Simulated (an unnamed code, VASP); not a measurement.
# Pt in VASP and in the unnamed code

```
Pt
1.0
    -0.19468    1.84943    1.84943
     1.84943   -0.19468    1.84943
     1.84943    1.84943   -0.19468
Pt
1
Cartesian
  0.0000 0.0000 0.0000
```

Change from the starting cell: equal engineering shear yz, xz and xy -0.1000, equal normal strain along x, y and z +0.0000.

Alike in both runs: task single point; functional LDA; k mesh 20 × 20 × 20; occupations gaussian, width 0.15 eV; no spin polarisation.

|  | VASP | unnamed code |
| --- | --- | --- |
| version | VASP 6.6.1 | unnamed code |
| potentials or method | VASP PAW LDA potentials, release 64 (Pt), cutoff 520 eV | scalar-relativistic, plane waves, PAW |
| valence electrons in the cell | 10 | 18 |

```tsv
	VASP	unnamed code	unnamed code less VASP
gap on the k mesh at the Fermi level (eV)	none	none	-
pressure (GPa)	10.6	9.8	-0.82
traceless stress, the component that is largest in VASP (GPa)	9.86	9.73	-0.130
```

LDA's correlation is that of Perdew and Zunger in VASP and of Perdew and Wang (1992) in the unnamed code. A gap of «none» marks a metal or a gap that the smearing closes. VASP's potentials hold 10 valence electrons a cell and the unnamed code's 18, so a difference there can come from the potentials and not from the codes.

Neither program's run includes spin-orbit coupling.

How long it took:

- unnamed code: 5.8 s of wall time on 1 thread of an Intel Xeon 6975P-C (Granite Rapids), started by `dft run input.yaml --threads 1 --pin off --max-ram 2048MiB --backend cpu --events-out ev --progress --plain --runs-dir out`.

Each time is that of a single run on a host shared with other jobs, which can slow it. A run may also have computed things that aren't shown. The unnamed code was a development build.
